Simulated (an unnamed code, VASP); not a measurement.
**One calculation of ZnSnO2, two programs**

```xyz
4
Lattice="4.0592 0.0000 0.0000 0.0000 4.0592 0.0000 0.0000 0.0000 3.4590" Properties=species:S:1:pos:R:3 pbc="T T T"
Zn    0.0000    0.0000    0.0000
Sn    2.0296    2.0296    1.7295
O     2.0296    0.0000    0.0000
O     0.0000    2.0296    0.0000
```

Alike in both runs: functional PBE; k mesh 12 × 12 × 14; occupations gaussian, width 0.1 eV; no spin polarisation.

The unnamed code relaxed the structure, and its values are those at the end. VASP's run is a single point on that final structure, the one shown.

|  | VASP | unnamed code |
| --- | --- | --- |
| version | VASP 6.6.1 | unnamed code |
| potentials or method | VASP PAW PBE potentials, release 64 (Zn, Sn_d, O), cutoff 520 eV | scalar-relativistic, plane waves, PAW |
| valence electrons in the cell | 38 | 38 |

```csv
,VASP,unnamed code,unnamed code less VASP
gap on the k mesh at the Fermi level (eV),0.01,0.03,+0.015
least direct gap on the mesh (eV),0.43,0.44,+0.005
pressure (GPa),0.4,0.0,-0.38
```

How long it took:

|  | unnamed code | VASP |
| --- | --- | --- |
| wall time | 36 s | not given |
| run on | 1 thread | 1 core |
| processor | AMD EPYC 9R45 (Zen 5) | Intel Xeon 8259CL |
| launch command | `dft run input.yaml --threads 1 --pin off --max-ram 2048MiB --backend cpu --events-out ev --progress --plain --runs-dir out` | `mpirun -np 1 vasp_std > vasp.out` |

Each run was timed once on a host shared with other jobs, which can slow it. The unnamed code's time covers its whole relaxation, of 5 steps. The unnamed code was a development build.
